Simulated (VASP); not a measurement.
Input of a VASP 6.6.1 run:

POSCAR

```
Cr
1.0
   -1.4146048148      1.4146048148      1.4146048148
    1.4146048148     -1.4146048148      1.4146048148
    1.4146048148      1.4146048148     -1.4146048148
Cr
1
Direct
    0.0000000000      0.0000000000      0.0000000000
```

Contents of INCAR.step1:

```
PREC = Accurate
ENCUT = 550
ISMEAR = 0
SIGMA = 0.1
LREAL = False
LASPH = True
NELM = 120
NBANDS = 12
GGA = PE
ALGO = Normal
EDIFF = 1E-5
LWAVE = True
LCHARG = False
GGA_COMPAT = False
```

File INCAR.step2:

```
PREC = Accurate
ENCUT = 550
EDIFF = 1E-6
ISMEAR = 0
SIGMA = 0.1
LREAL = False
LASPH = True
NELM = 120
ALGO = Normal
ISIF = 2
LWAVE = False
LCHARG = False
METAGGA = R2SCAN
LMIXTAU = True
NBANDS = 12
ISTART = 1
GGA_COMPAT = False
```

KPOINTS

```
regular mesh
0
Gamma
  20 20 20
```

Potentials or basis: VASP PAW PBE potentials, release 64 (Cr_pv).

Run with:

```bash
$ cat potpaw_PBE.64/Cr_pv/POTCAR > POTCAR
$ cp INCAR.step1 INCAR
$ mpirun -np 1 vasp_std > vasp.out
$ cp INCAR.step2 INCAR
$ mpirun -np 1 vasp_std > vasp.out
```

Q: Predict the band gap on the k mesh.

A: Zero (bands 6 and 7 overlap by 3.55 eV).

Q: What does it give for the pressure?

A: 0.6 GPa.

Caveat: the PAW data sets were made with another functional, which shifts forces and pressure a little; the run has no spin polarisation. Spin polarisation is off, so any magnetic state and its effect on volume and gap are missing.

Cost: the r2SCAN single point behind this took 69 s (wall time) on one MPI rank of Intel Xeon 8481C. The host was shared, so the time is rough.
